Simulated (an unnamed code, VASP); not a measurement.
**Two plane-wave programs on ScTi3N3**

The input INCAR:

```
  PREC = Accurate
  ENCUT = 600
  EDIFF = 1E-7
  ISMEAR = 0
  SIGMA = 0.1
  LREAL = F
  LASPH = T
  NELM = 80
  ALGO = Normal
  ISIF = 3
  LWAVE = F
  LCHARG = F
  GGA = PE
  IBRION = 2
  NSW = 100
  EDIFFG = -0.01
```

KPOINTS

```
regular mesh
0
Gamma
  8 8 8
```

Contents of POSCAR:

```
ScTi3N3
1.0
    4.3018725678      0.0000000000      0.0000000000
    0.0000000000      4.3018725678      0.0000000000
    0.0000000000      0.0000000000      4.3018725678
Sc Ti N
1 3 3
Direct
    0.0000000000      0.0000000000      0.0000000000
    0.5000000000      0.0000000000      0.5000000000
    0.5000000000      0.5000000000      0.0000000000
    0.0000000000      0.5000000000      0.5000000000
    0.5000000000      0.0000000000      0.0000000000
    0.0000000000      0.5000000000      0.0000000000
    0.0000000000      0.0000000000      0.5000000000
```

Input for the unnamed code:

```yaml
crystal:
  lattice:
    - [4.3018725671, 0.0, 0.0]
    - [0.0, 4.3018725671, 0.0]
    - [0.0, 0.0, 4.3018725671]
  atoms:
    - { symbol: Sc, position: [0.0, 0.0, 0.0] }
    - { symbol: Ti, position: [0.5, 0.0, 0.5] }
    - { symbol: Ti, position: [0.5, 0.5, 0.0] }
    - { symbol: Ti, position: [0.0, 0.5, 0.5] }
    - { symbol: "N", position: [0.5, 0.0, 0.0] }
    - { symbol: "N", position: [0.0, 0.5, 0.0] }
    - { symbol: "N", position: [0.0, 0.0, 0.5] }
basis:
  ecutwfc: 420
kpoints:
  mp_grid: { grid: [8, 8, 8] }
hamiltonian:
  xc: pbe
scf:
  occupations: { method: gaussian, width: 0.1 }
output:
  forces: true
  stress: true
  eigenvalues: true
relax:
  adjacent_minimum: "off"
  f_tol: 0.01
  max_steps: 80
  cell: { stress_tol: 0.05 }
```

Alike in both runs: task relaxation of cell and atoms; functional PBE; k mesh 8 × 8 × 8; occupations gaussian, width 0.1 eV; no spin polarisation.

```csv
,VASP,unnamed code
version,VASP 6.6.1,unnamed code
potentials or method,"VASP PAW PBE potentials, release 64 (Sc_sv, Ti_sv, N)","scalar-relativistic, plane waves, PAW"
plane-wave cutoff (eV),600,420
valence electrons in the cell,62,62
```

|  | VASP | unnamed code | unnamed code less VASP |
| --- | --- | --- | --- |
| gap on the k mesh at the Fermi level, each at its own relaxed structure (eV) | none | none | - |
| relaxed volume (Å³/atom) | 11.42 | 11.39 | -0.028 |
| relaxed length of the cell vector where the two differ most in proportion (Å) | 4.307 | 4.304 | -0.0036 |

A gap of «none» marks a metal or a gap that the smearing closes.

How long it took:

- unnamed code: 11 s of wall time on 1 thread of an Intel Xeon 6975P-C (Granite Rapids), started by `dft run input.yaml --threads 1 --pin off --max-ram 2560MiB --backend cpu --events-out ev --progress --plain --runs-dir out`.

Each run was timed once on a host shared with other jobs, which can slow it. The unnamed code's time covers its whole relaxation, of 3 steps. The unnamed code was a development build. These times show the scale of the cost.
